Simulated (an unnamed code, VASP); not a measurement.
**ZnAg: VASP beside the unnamed code**

INCAR

```
SYSTEM = ZnAg
ALGO = Normal ; EDIFF = 1E-7
ENCUT = 520 ; ISIF = 2
ISMEAR = -1 ; LASPH = .True.
LCHARG = .False. ; LREAL = .False.
LWAVE = .False. ; NBANDS = 18
NELM = 60 ; PREC = Accurate
SIGMA = 0.03
```

KPOINTS

```
k-points
0
Gamma
  12 12 12
  0 0 0
```

File POSCAR:

```
ZnAg
1.0
    3.1560000000      0.0000000000      0.0000000000
    0.0000000000      3.1560000000      0.0000000000
    0.0000000000      0.0000000000      3.2191200000
Zn Ag
1 1
Direct
    0.5000000000      0.5000000000      0.5000000000
    0.0000000000      0.0000000000      0.0000000000
```

Input for the unnamed code:

```yaml
crystal:
  lattice:
    - [3.156, 0.0, 0.0]
    - [0.0, 3.156, 0.0]
    - [0.0, 0.0, 3.21912]
  atoms:
    - { symbol: Zn, position: [0.5, 0.5, 0.5] }
    - { symbol: Ag, position: [0.0, 0.0, 0.0] }
kpoints:
  mp_grid: { grid: [12, 12, 12] }
  band_path:
    path:
      - [0.0, 0.0, 0.0]
      - [0.0, 0.5, 0.0]
      - [0.5, 0.5, 0.0]
      - [0.0, 0.0, 0.0]
      - [0.0, 0.0, 0.5]
      - [0.0, 0.5, 0.5]
      - [0.5, 0.5, 0.5]
      - [0.0, 0.0, 0.5]
      - [0.0, 0.5, 0.0]
    npoints: 5
scf:
  occupations: { method: fermi_dirac, width: 0.03 }
hamiltonian:
  xc: lda
  pseudopotentials: { kind: all_electron, lapw: { basis_error: 0.00025 } }
output:
  forces: true
  stress: true
  eigenvalues: true
```

Change from the starting cell: zz strain of +2 %.

Alike in both runs: task single point; functional LDA; k mesh 12 × 12 × 12; occupations fermi-dirac, width 0.03 eV; no spin polarisation.

|  | VASP | unnamed code |
| --- | --- | --- |
| version | VASP 6.6.1 | unnamed code |
| potentials or method | VASP PAW LDA potentials, release 64 (Zn, Ag), cutoff 520 eV | all-electron LAPW, scalar-relativistic |

|  | VASP | unnamed code | unnamed code less VASP |
| --- | --- | --- | --- |
| pressure (GPa) | -9.2 | -9.6 | -0.42 |
| traceless stress, the component that is largest in VASP (GPa) | -0.43 | -0.41 | +0.014 |

LDA's correlation is that of Perdew and Zunger in VASP and of Perdew and Wang (1992) in the unnamed code. The unnamed code ran all-electron here, and VASP with PAW potentials.

How long it took:

|  | VASP | unnamed code |
| --- | --- | --- |
| wall time | not given | 70 s |
| run on | 1 core | 1 thread |
| processor | Intel Xeon Platinum 8259CL (Skylake/Cascade Lake) | Arm Neoverse V2 |
| launch command | `mpirun -np 1 vasp_std > vasp.out` | `dft run input.yaml --threads 1 --pin off --max-ram 3072MiB --backend cpu --events-out ev --progress --plain --runs-dir out` |

Each time is that of a single run on a shared host, so it is rough. A run may also have computed things that aren't shown. The unnamed code was a development build. These times show the scale of the cost.
